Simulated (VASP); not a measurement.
# Sn (Fd-3m) in VASP: further runs

The runs below take Sn through relaxation of cell and atoms, single point, with PBEsol.

Program: VASP 6.6.1. These are calculated values, not measurements. Logs are shortened: lines on timing, memory, paths and dates and some standing lists are left out, and cuts for length are marked.

## 1. The cell of the first run

Symmetry: Fd-3m, No. 227, cubic system. Conventional cell: a = 6.467 Å, b = 6.467 Å, c = 6.467 Å, α = 90.00°, β = 90.00°, γ = 90.00°. Sn (site symmetry -43m) has 4 Sn at 2.80 Å within 3.7 Å.

This isn't the form of Sn at room conditions, which is tetragonal (white tin).

## 2. Relaxation of cell and atoms, PBEsol

The input, INCAR:

```
PREC = Accurate ; ENCUT = 500
EDIFF = 1E-7 ; ISMEAR = -1
SIGMA = 0.05 ; LREAL = False
LASPH = True ; NELM = 120
ALGO = Normal ; ISIF = 3
LWAVE = False ; LCHARG = False
GGA = PS ; IBRION = 2
NSW = 80 ; EDIFFG = -0.01
GGA_COMPAT = False ; NELMIN = 4
```

The input, KPOINTS:

```
regular mesh
0
Gamma
  9 9 9
```

The input, POSCAR:

```
Sn
1.0
    0.0000000000      3.2333428000      3.2333428000
    3.2333428000      0.0000000000      3.2333428000
    3.2333428000      3.2333428000      0.0000000000
Sn
2
Direct
    0.0000000000      0.0000000000      0.0000000000
    0.2500000000      0.2500000000      0.2500000000
```

Potentials or basis: VASP PAW PBE potentials, release 64 (Sn_d).

Launch:

```console
> cat potpaw_PBE.64/Sn_d/POTCAR > POTCAR
> mpirun -np 1 vasp_std > vasp.out
```

OUTCAR:

```text
PREC = Accurate
   ENCUT = 500
   EDIFF = 1E-7
   ISMEAR = -1
   LREAL = False
   LASPH = True
   NELM = 120
   ISIF = 3
   GGA = PS
   IBRION = 2
   NSW = 80
   EDIFFG = -0.01
   NELMIN = 4

 ion  position               nearest neighbor table
   1  0.000  0.000  0.000-   2 2.80   2 2.80   2 2.80   2 2.80
   2  0.250  0.250  0.250-   1 2.80   1 2.80   1 2.80   1 2.80

  LATTYP: Found a face centered cubic cell.
 ALAT       =     6.4666856000

  Lattice vectors:

 A1 = (   0.0000000000,   3.2333428000,   3.2333428000)
 A2 = (   3.2333428000,   0.0000000000,   3.2333428000)
 A3 = (   3.2333428000,   3.2333428000,   0.0000000000)

Analysis of symmetry for initial positions (statically):
=====================================================================
 Subroutine PRICEL returns:
 Original cell was already a primitive cell.

 Routine SETGRP: Setting up the symmetry group for a
 face centered cubic supercell.

 Subroutine GETGRP returns: Found 48 space group operations
 (whereof 24 operations were pure point group operations)
 out of a pool of 48 trial point group operations.

The static configuration has the point symmetry T_d .
 The point group associated with its full space group is O_h .

Analysis of symmetry for dynamics (positions and initial velocities):
=====================================================================
 Subroutine PRICEL returns:
 Original cell was already a primitive cell.

 Routine SETGRP: Setting up the symmetry group for a
 face centered cubic supercell.

 Subroutine GETGRP returns: Found 48 space group operations
 (whereof 24 operations were pure point group operations)
 out of a pool of 48 trial point group operations.

The dynamic configuration has the point symmetry T_d .
 The point group associated with its full space group is O_h .

 Subroutine INISYM returns: Found 48 space group operations
 (whereof 24 operations are pure point group operations),
 and found     1 'primitive' translations

----------------------------------------------------------------------------------------

                                     Primitive cell

  volume of cell :      67.6060

  direct lattice vectors                    reciprocal lattice vectors
     0.000000000  3.233342800  3.233342800    -0.154638723  0.154638723  0.154638723
     3.233342800  0.000000000  3.233342800     0.154638723 -0.154638723  0.154638723
     3.233342800  3.233342800  0.000000000     0.154638723  0.154638723 -0.154638723

  length of vectors
     4.572637240  4.572637240  4.572637240     0.267842124  0.267842124  0.267842124

  position of ions in fractional coordinates (direct lattice)
     0.000000000  0.000000000  0.000000000
     0.250000000  0.250000000  0.250000000

  ion indices of the primitive-cell ions
   primitive index   ion index
                 1           1
                 2           2

----------------------------------------------------------------------------------------

 KPOINTS: regular mesh

Automatic generation of k-mesh.
 Grid dimensions read from file:
 generate k-points for:    9    9    9

 Generating k-lattice:

  Cartesian coordinates                     Fractional coordinates (reciprocal lattice)
    -0.017182080  0.017182080  0.017182080     0.111111111  0.000000000  0.000000000
     0.017182080 -0.017182080  0.017182080     0.000000000  0.111111111  0.000000000
     0.017182080  0.017182080 -0.017182080     0.000000000  0.000000000  0.111111111

  Length of vectors
     0.029760236  0.029760236  0.029760236

  Shift w.r.t. Gamma in fractional coordinates (k-lattice)
     0.000000000  0.000000000  0.000000000

 Subroutine IBZKPT returns following result:
 ===========================================

 Found     35 irreducible k-points:

 Following reciprocal coordinates:
            Coordinates               Weight
  0.000000  0.000000  0.000000      1.000000
  0.111111  0.000000  0.000000      8.000000
  0.222222  0.000000  0.000000      8.000000
  0.333333  0.000000  0.000000      8.000000
  0.444444  0.000000  0.000000      8.000000
  0.111111  0.111111  0.000000      6.000000
[... 16 lines left out ...]
 -0.333333  0.333333  0.000000     12.000000
  0.444444  0.444444  0.000000      6.000000
 [... further k-points ...]
   k-points           NKPTS =     35   k-points in BZ     NKDIM =     35   number of bands    NBANDS=     18
   number of dos      NEDOS =    301   number of ions     NIONS =      2
   total plane-waves  NPLWV =  46656
   dimension x,y,z NGX =    36 NGY =   36 NGZ =   36
   dimension x,y,z NGXF=    72 NGYF=   72 NGZF=   72
   ions per type =               2
   NGX,Y,Z   is equivalent  to a cutoff of  13.09, 13.09, 13.09 a.u.
   NGXF,Y,Z  is equivalent  to a cutoff of  26.18, 26.18, 26.18 a.u.
 SYSTEM =  unknown system
   PREC   = accura    normal or accurate (medium, high low for compatibility)
   ISTART =      0    job   : 0-new  1-cont  2-samecut
   ICHARG =      2    charge: 1-file 2-atom 10-const
   ISPIN  =      1    spin polarized calculation?
   LNONCOLLINEAR =      F non collinear calculations
   LSORBIT =      F    spin-orbit coupling
   LASPH  =      T    aspherical Exc in radial PAW
   ENCUT  =  500.0 eV  36.75 Ry    6.06 a.u.   8.34  8.34  8.34*2*pi/ulx,y,z
   NELM   =    120;   NELMIN=  4; NELMDL= -5     # of ELM steps
   EDIFF  = 0.1E-06   stopping-criterion for ELM
   LREAL  =      F    real-space projection
   EDIFFG = -.1E-01   stopping-criterion for IOM
   NSW    =     80    number of steps for IOM
   IBRION =      2    ionic relax: 0-MD 1-quasi-New 2-CG
   NFREE  =      1    steps in history (QN), initial steepest desc. (CG)
   ISIF   =      3    stress and relaxation
   ISYM   =      2    0-nonsym 1-usesym 2-fastsym
   POTIM  = 0.5000    time-step for ionic-motion
   TEBEG  =    0.0;   TEEND  =   0.0 temperature during run
   PSTRESS=    0.0 pullay stress
   NELECT =      28.0000    total number of electrons
   NUPDOWN=      -1.0000    fix difference up-down
   EMIN   =  10.00;   EMAX   =-10.00  energy-range for DOS
   EFERMI =   0.00;   METHOD = LEGACY
   ISMEAR =    -1;   SIGMA  =   0.05  broadening in eV -4-tet -1-fermi 0-gaus
   EFERMI_NEDOS =   21; number of points for ismear=-14 and -15
   IALGO  =     38    algorithm
   IMIX   =      4    mixing-type and parameters
     AMIX     =   0.40;   BMIX     =  1.00
     AMIX_MAG =   1.60;   BMIX_MAG =  1.00
  volume/ion in A,a.u.               =      33.80       228.11
  Fermi-wavevector in a.u.,A,eV,Ry     =   1.220298  2.306028 20.260793  1.489126
  Thomas-Fermi vector in A             =   2.355520
   LORBIT       =      0    0 simple, 1 ext, 2 COOP (PROOUT), +10 PAW based schemes
   GGA     = PS    functional components
   LHFCALC =     F    Hartree Fock is set to
   AEXX    =    0.0000 exact exchange contribution
   IVDW    =     0    specifies the selected vdW correction
   LEPSILON=     F    determine dielectric tensor
   LRPA    =     F    only Hartree local field effects (RPA)
 conjugate gradient relaxation of ions
 non-spin polarized calculation
  energy-cutoff  :      500.00
  volume of cell :       67.61
 maximum number of plane-waves:      1759
 NGX is ok and might be reduce to    36

--------------------------------------- Ionic step        1  -------------------------------------------

 number of electron      28.0000008 magnetization

 Free energy of the ion-electron system (eV)
  ---------------------------------------------------
  ext. energy  EPLUGINS =         0.00000000
  ---------------------------------------------------
  free energy    TOTEN  =        -8.45106493 eV

  energy without entropy =       -8.44906342  energy(sigma->0) =       -8.45006418

------------------------ aborting loop because EDIFF is reached ----------------------------------------

  FORCE on cell =-STRESS in cart. coord.  units (eV):
  Direction    XX          YY          ZZ          XY          YZ          ZX
  --------------------------------------------------------------------------------------
  -------------------------------------------------------------------------------------
  Total        0.6168587      0.6168587      0.6168587      0.0000000     -0.0000000     -0.0000000
  in kB       14.6187775     14.6187775     14.6187775      0.0000000     -0.0000000     -0.0000000
  external PRESSURE =      14.6187775 kB  Pullay stress =       0.0000000 kB

 VOLUME and BASIS-vectors are now :
 -----------------------------------------------------------------------------
  energy-cutoff  :      500.00
  volume of cell :       67.61
      direct lattice vectors                 reciprocal lattice vectors
     0.000000000  3.233342800  3.233342800    -0.154638723  0.154638723  0.154638723
     3.233342800  0.000000000  3.233342800     0.154638723 -0.154638723  0.154638723
     3.233342800  3.233342800  0.000000000     0.154638723  0.154638723 -0.154638723
[... 37 lines left out ...]
 POSITION                                       TOTAL-FORCE (eV/Angst)
 -----------------------------------------------------------------------------------
      3.28145      3.28145      6.56291        -0.000000     -0.000000      0.000000
      1.64073      1.64073      1.64073         0.000000      0.000000     -0.000000
 -----------------------------------------------------------------------------------
    total drift:                                0.000000      0.000000      0.000000

  FREE ENERGIE OF THE ION-ELECTRON SYSTEM (eV)
  ---------------------------------------------------
  free  energy   TOTEN  =        -8.4599107051 eV

  energy  without entropy=       -8.4571358930  energy(sigma->0) =       -8.45852330

--------------------------------------- Ionic step        3  -------------------------------------------

 number of electron      27.9999987 magnetization

 Free energy of the ion-electron system (eV)
  ---------------------------------------------------
  ext. energy  EPLUGINS =         0.00000000
  ---------------------------------------------------
  free energy    TOTEN  =        -8.46105850 eV

  energy without entropy =       -8.45846016  energy(sigma->0) =       -8.45975933

 E-fermi :   5.1965     XC(G=0):  -8.9685

 val. band max:        5.1704125989   @ k =   0.4444   0.0000   0.0000
 cond. band min:       5.3233863334   @ k =   0.3333   0.0000   0.0000
 fundamental gap:      0.1529737344
 Fermi energy:         5.1965331478

 k-point     1 :       0.0000    0.0000    0.0000
  band No.  band energies     occupation
      1     -16.3006      2.00000
      2     -16.3006      2.00000
      3     -16.3006      2.00000
      4     -16.2432      2.00000
      5     -16.2432      2.00000
      6     -15.9495      2.00000
[... 10 lines left out ...]
     17       7.4026      0.00000
     18       7.4026      0.00000
[... 463 lines left out ...]
 k-point    24 :       0.4444    0.4444    0.0000
  band No.  band energies     occupation
      1     -16.3482      2.00000
      2     -16.3482      2.00000
      3     -16.2465      2.00000
      4     -16.1904      2.00000
      5     -16.1172      2.00000
      6     -16.0650      2.00000
[... 10 lines left out ...]
     17      12.5354      0.00000
     18      12.5354      0.00000

 [... further k-points ...]

------------------------ aborting loop because EDIFF is reached ----------------------------------------

  FORCE on cell =-STRESS in cart. coord.  units (eV):
  Direction    XX          YY          ZZ          XY          YZ          ZX
  --------------------------------------------------------------------------------------
  -------------------------------------------------------------------------------------
  Total       -0.0024700     -0.0024700     -0.0024700     -0.0000000      0.0000000     -0.0000000
  in kB       -0.0566412     -0.0566412     -0.0566412     -0.0000000      0.0000000     -0.0000000
  external PRESSURE =      -0.0566412 kB  Pullay stress =       0.0000000 kB

 VOLUME and BASIS-vectors are now :
 -----------------------------------------------------------------------------
  energy-cutoff  :      500.00
  volume of cell :       69.87
      direct lattice vectors                 reciprocal lattice vectors
     0.000000000  3.269016290  3.269016290    -0.152951211  0.152951211  0.152951211
     3.269016290 -0.000000000  3.269016290     0.152951211 -0.152951211  0.152951211
     3.269016290  3.269016290 -0.000000000     0.152951211  0.152951211 -0.152951211

 POSITION                                       TOTAL-FORCE (eV/Angst)
 -----------------------------------------------------------------------------------
      0.00000      0.00000     -0.00000         0.000000     -0.000000      0.000000
      1.63451      1.63451      1.63451        -0.000000      0.000000     -0.000000
 -----------------------------------------------------------------------------------
    total drift:                                0.000000      0.000000      0.000000

  FREE ENERGIE OF THE ION-ELECTRON SYSTEM (eV)
  ---------------------------------------------------
  free  energy   TOTEN  =        -8.4610584988 eV

  energy  without entropy=       -8.4584601580  energy(sigma->0) =       -8.45975933

 reached required accuracy - stopping structural energy minimisation
```

Run time: 90 s. Hardware: 1 thread of Intel Xeon 8481C, shared host; peak memory 0.22 GiB.

Results:

| Item | Value |
| --- | --- |
| Free energy | -8.4611 eV |
| Relaxed volume | 34.93 Å³/atom |
| Relaxed cell | a = 4.623 Å, b = 4.623 Å, c = 4.623 Å, α = 60.00°, β = 60.00°, γ = 60.00° |
| Space group after relaxing (to 0.1 Å) | Fd-3m (No. 227) |
| Energy gained by relaxing | 5.0 meV/atom |
| Ionic steps | 3 |
| Pressure after relaxing | 0.0 GPa |
| Band gap on the k mesh | zero (bands 14 and 15 overlap by 0.17 eV) |

The path:
| step | energy change (eV) | largest force (eV/Å) | pressure (GPa) | volume (Å³) |
| --- | --- | --- | --- | --- |
| 1 | 0.0000 | 0.0000 | 1.46 | 67.61 |
| 2 | -0.0088 | 0.0000 | -0.44 | 70.67 |
| 3 | -0.0100 | 0.0000 | -0.01 | 69.87 |

Final structure:
```cif
data_structure
_symmetry_space_group_name_H-M 'P 1'
_symmetry_Int_Tables_number 1
_cell_length_a 4.6231
_cell_length_b 4.6231
_cell_length_c 4.6231
_cell_angle_alpha 60.000
_cell_angle_beta 60.000
_cell_angle_gamma 60.000
_cell_volume 69.87
loop_
_atom_site_label
_atom_site_type_symbol
_atom_site_fract_x
_atom_site_fract_y
_atom_site_fract_z
_atom_site_occupancy
Sn1 Sn 0.00000 0.00000 0.00000 1
Sn2 Sn 0.25000 0.25000 0.25000 1
```

Caveat: the PAW data sets were made with another functional, which shifts forces and pressure a little; spin-orbit coupling is left out, which moves the levels of the heavy elements.

## 3. Single point, PBEsol

This run uses another cell than the first one, of 34.99 Å³/atom.

The input, INCAR:

```
  ALGO = Normal
  EDIFF = 1E-6
  ENCUT = 500
  GGA = PS
  GGA_COMPAT = F
  ISIF = 2
  ISMEAR = -1
  LASPH = T
  LCHARG = T
  LELF = T
  LREAL = F
  LVHAR = T
  LWAVE = F
  NBANDS = 21
  NELM = 120
  PREC = Accurate
  SIGMA = 0.05
```

The input, KPOINTS:

```
k-points
0
Gamma
  9 9 9
```

The input, POSCAR:

```
Sn
1.0
    0.0000000000      3.2706812848      3.2706812848
    3.2706812848      0.0000000000      3.2706812848
    3.2706812848      3.2706812848      0.0000000000
Sn
2
Direct
    0.0000000000      0.0000000000      0.0000000000
    0.2500000000      0.2500000000      0.2500000000
```

Potentials or basis: VASP PAW PBE potentials, release 64 (Sn_d).

Launch:

```console
> cat potpaw_PBE.64/Sn_d/POTCAR > POTCAR
> mpirun -np 1 vasp_std > vasp.out
```

Run time: 56 s. Hardware: 1 thread of Intel Xeon (Emerald Rapids), shared host; peak memory 0.21 GiB.

It converged, with:

```
Free energy            : -8.4617 eV
Pressure               : -0.1 GPa
Band gap on the k mesh : zero (bands 14 and 15 overlap by 0.17 eV)
```

Levels at points of the mesh, in eV from the Fermi level:
| k point | band 12 | band 13 | band 14 | band 15 | band 16 | band 17 |
| --- | --- | --- | --- | --- | --- | --- |
| (0.00, 0.00, 0.00) | -0.80 | 0.15 | 0.15 | 0.15 | 2.21 | 2.21 |

Caveat: the PAW data sets were made with another functional, which shifts forces and pressure a little; spin-orbit coupling is left out, which moves the levels of the heavy elements.

The gap in the log of VASP goes by the Fermi energy; the results here count the filled bands.